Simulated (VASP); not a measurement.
# C (C2/m) in VASP: notebook

The runs below take C through single point, with PBE+D3(BJ).

Program: VASP 6.6.1. These are calculated values, not measurements. Logs are shortened: lines on timing, memory, paths and dates and some standing lists are left out, and cuts for length are marked.

## Step 1: The cell of the first run

The structure is monoclinic, space group C2/m (No. 12). The conventional cell has a = 4.269 Å, b = 2.465 Å, c = 3.650 Å, α = 90.00°, β = 112.95°, γ = 90.00°. C (site symmetry m) has 3 C at 1.38 to 1.47 Å within 1.8 Å.

## Step 2: Single point, PBE+D3(BJ) (atoms displaced along several vibrational modes)

The input, INCAR:

```
PREC     = Accurate       # precision mode
ENCUT    = 520            # plane-wave cutoff, eV
EDIFF    = 1E-7           # SCF threshold, eV
ISMEAR   = 0              # smearing method
SIGMA    = 0.05           # smearing width, eV
LREAL    = F              # projectors in reciprocal space
LASPH    = T              # aspherical terms in the spheres
NELM     = 60             # most SCF steps
ALGO     = Normal         # electronic algorithm
ISIF     = 2              # what is computed and relaxed
LWAVE    = F              # write WAVECAR
LCHARG   = T              # write CHGCAR
GGA      = PE             # functional
IVDW     = 12             # dispersion correction
LELF     = T              # ELF
LVHAR    = T            
NBANDS   = 11             # bands
```

The input, KPOINTS:

```
Automatic mesh
0
Gamma
  15 15 15
```

The input, POSCAR:

```
C
1.0
    1.2324809262      0.7115731945      3.3609366220
   -1.2324809262      0.7115731945      3.3609366220
    0.0000000000     -1.4231463891      3.3609366220
C
2
Direct
    0.1501469571      0.1501469571      0.1712270092
    0.8498530429      0.8498530429      0.8287729908
```

Potentials or basis: VASP PAW PBE potentials, release 64 (C).

On the command line:

```console
> cat potpaw_PBE.64/C/POTCAR > POTCAR
> mpirun -np 1 vasp_std > vasp.out
```

OUTCAR:

```text
PREC = Accurate
   ENCUT = 520
   EDIFF = 1E-7
   ISMEAR = 0
   LREAL = F
   LASPH = T
   NELM = 60
   ISIF = 2
   GGA = PE
   IVDW = 12
 IVDW          = 12

 ion  position               nearest neighbor table
   1  0.150  0.150  0.171-   2 1.38   2 1.47   2 1.47
   2  0.850  0.850  0.829-   1 1.38   1 1.47   1 1.47

  LATTYP: Found a trigonal (rhomboedric) cell.
 ALAT       =     3.6498274783
 COS(alpha) =     0.7719417768

  Lattice vectors:

 A1 = (   1.2324809262,   0.7115731945,   3.3609366220)
 A2 = (  -1.2324809262,   0.7115731945,   3.3609366220)
 A3 = (   0.0000000000,  -1.4231463891,   3.3609366220)

Analysis of symmetry for initial positions (statically):
=====================================================================
 Subroutine PRICEL returns:
 Original cell was already a primitive cell.

 Routine SETGRP: Setting up the symmetry group for a
 trigonal (rhombohedral) supercell.

 Subroutine GETGRP returns: Found  4 space group operations
 (whereof  4 operations were pure point group operations)
 out of a pool of 12 trial point group operations.

The static configuration has the point symmetry C_2h.

Analysis of symmetry for dynamics (positions and initial velocities):
=====================================================================
 Subroutine PRICEL returns:
 Original cell was already a primitive cell.

 Routine SETGRP: Setting up the symmetry group for a
 trigonal (rhombohedral) supercell.

 Subroutine GETGRP returns: Found  4 space group operations
 (whereof  4 operations were pure point group operations)
 out of a pool of 12 trial point group operations.

The dynamic configuration has the point symmetry C_2h.

 Subroutine INISYM returns: Found  4 space group operations
 (whereof  4 operations are pure point group operations),
 and found     1 'primitive' translations

----------------------------------------------------------------------------------------

                                     Primitive cell

  volume of cell :      17.6853

  direct lattice vectors                    reciprocal lattice vectors
     1.232480926  0.711573195  3.360936622     0.405685791  0.234222801  0.099178702
    -1.232480926  0.711573195  3.360936622    -0.405685791  0.234222801  0.099178702
     0.000000000 -1.423146389  3.360936622     0.000000000 -0.468445602  0.099178702

  length of vectors
     3.649827478  3.649827478  3.649827478     0.478829507  0.478829507  0.478829507

  position of ions in fractional coordinates (direct lattice)
     0.150146957  0.150146957  0.171227009
     0.849853043  0.849853043  0.828772991

[... 85 lines left out ...]
   TEBEG  =    0.0;   TEEND  =   0.0 temperature during run
   PSTRESS=    0.0 pullay stress
   NELECT =       8.0000    total number of electrons
   NUPDOWN=      -1.0000    fix difference up-down
   EMIN   =  10.00;   EMAX   =-10.00  energy-range for DOS
   EFERMI =   0.00;   METHOD = LEGACY
   ISMEAR =     0;   SIGMA  =   0.05  broadening in eV -4-tet -1-fermi 0-gaus
   EFERMI_NEDOS =   21; number of points for ismear=-14 and -15
   IALGO  =     38    algorithm
   IMIX   =      4    mixing-type and parameters
     AMIX     =   0.40;   BMIX     =  1.00
     AMIX_MAG =   1.60;   BMIX_MAG =  1.00
  volume/ion in A,a.u.               =       8.84        59.67
  Fermi-wavevector in a.u.,A,eV,Ry     =   1.256708  2.374834 21.487884  1.579315
  Thomas-Fermi vector in A             =   2.390403
   LORBIT       =      0    0 simple, 1 ext, 2 COOP (PROOUT), +10 PAW based schemes
   GGA     = PE    functional components
   LHFCALC =     F    Hartree Fock is set to
   AEXX    =    0.0000 exact exchange contribution
   IVDW    =    12    specifies the selected vdW correction
   LEPSILON=     F    determine dielectric tensor
   LRPA    =     F    only Hartree local field effects (RPA)
 non-spin polarized calculation
 Gauss-broadening in eV      SIGMA  =   0.05
  energy-cutoff  :      520.00
  volume of cell :       17.69
 maximum number of plane-waves:       490
   NGX = 13   NGY = 13   NGZ = 13

 number of electron       8.0000000 magnetization

 Free energy of the ion-electron system (eV)
  ---------------------------------------------------
  ext. energy  EPLUGINS =         0.00000000
  ---------------------------------------------------
  free energy    TOTEN  =       -18.02953208 eV

  energy without entropy =      -18.02953086  energy(sigma->0) =      -18.02953147

 E-fermi :   4.5592     XC(G=0): -10.3547

 val. band max:        4.4593019960   @ k =   0.2667  -0.0000  -0.3333
 cond. band min:       4.6508217803   @ k =  -0.3333   0.3333   0.0000
 fundamental gap:      0.1915197843
 Fermi energy:         4.5592221377

 k-point     1 :       0.0000    0.0000    0.0000
  band No.  band energies     occupation
      1     -14.9112      2.00000
      2      -1.7648      2.00000
      3       1.1269      2.00000
      4       2.8601      2.00000
      5       8.1247      0.00000
      6      11.8578      0.00000
      7      14.0683      0.00000
      8      16.5933      0.00000
      9      17.2555      0.00000
     10      27.3518      0.00000
     11      30.4856      0.00000
[... 309 lines left out ...]
 k-point    24 :       0.2667    0.0667   -0.0000
  band No.  band energies     occupation
      1     -13.5058      2.00000
      2      -2.2104      2.00000
      3      -0.4812      2.00000
      4      -0.1324      2.00000
      5       9.3988      0.00000
      6      12.9571      0.00000
      7      13.8654      0.00000
      8      17.1825      0.00000
      9      19.7980      0.00000
     10      24.4904      0.00000
     11      27.9342      0.00000

 [... further k-points ...]

------------------------ aborting loop because EDIFF is reached ----------------------------------------

 Edisp (eV)   -0.31246

 E8    (eV) :    -0.0886

  FORCE on cell =-STRESS in cart. coord.  units (eV):
  Direction    XX          YY          ZZ          XY          YZ          ZX
  --------------------------------------------------------------------------------------
  -------------------------------------------------------------------------------------
  Total      -0.30023     0.95731    -0.67982     0.00000    -0.61451     0.00000
  in kB     -27.19903    86.72690   -61.58772     0.00000   -55.67109     0.00000
  external pressure =       -0.69 kB  Pullay stress =        0.00 kB

 VOLUME and BASIS-vectors are now :
 -----------------------------------------------------------------------------
  energy-cutoff  :      520.00
  volume of cell :       17.69
      direct lattice vectors                 reciprocal lattice vectors
     1.232480926  0.711573195  3.360936622     0.405685791  0.234222801  0.099178702
    -1.232480926  0.711573195  3.360936622    -0.405685791  0.234222801  0.099178702
     0.000000000 -1.423146389  3.360936622     0.000000000 -0.468445602  0.099178702

 POSITION                                       TOTAL-FORCE (eV/Angst)
 -----------------------------------------------------------------------------------
      0.00000     -0.03000      1.58475         0.000000      3.235874      3.061831
      0.00000      0.03000      8.49806         0.000000     -3.235874     -3.061831
 -----------------------------------------------------------------------------------
    total drift:                               -0.000000      0.000000     -0.000000

  FREE ENERGIE OF THE ION-ELECTRON SYSTEM (eV)
  ---------------------------------------------------
  free  energy   TOTEN  =       -18.3419944838 eV

  energy  without entropy=      -18.3419932718  energy(sigma->0) =      -18.34199388
```

stdout:

```text
POSCAR found type information on POSCAR C
 POSCAR found :  1 types and       2 ions
 scaLAPACK will be used
 LDA part: xc-table for (Slater+PW92), standard interpolation
 POSCAR, INCAR and KPOINTS ok, starting setup
 FFT: planning ... GRIDC
 FFT: planning ... GRID_SOFT
 FFT: planning ... GRID
 WAVECAR not read
 entering main loop
```

It took 1.9 min on 1 thread of Intel Xeon 6975P-C (Granite Rapids), shared host; peak memory 0.27 GiB.

Results:

```yaml
Free_energy: -18.3420 eV
Pressure: -0.1 GPa
Largest_force: 4.455 eV/Å
Dispersion_energy_per_atom: -0.156 eV
```

Forces on the atoms (eV/Å):
```
C    0.000  3.236  3.062
C    0.000 -3.236 -3.062
```

Stress tensor (GPa, compression positive):
```
-2.72  0.00  0.00
 0.00  8.67 -5.57
 0.00 -5.57 -6.16
```

Caveat: the cell differs from its parent crystal (atoms displaced along several vibrational modes); the stress differs along the axes, from -6 to 9 GPa; forces of over 1 eV/Å act on the atoms, so gaps and moduli don't describe the material at rest.

[end of part 1 of 2]
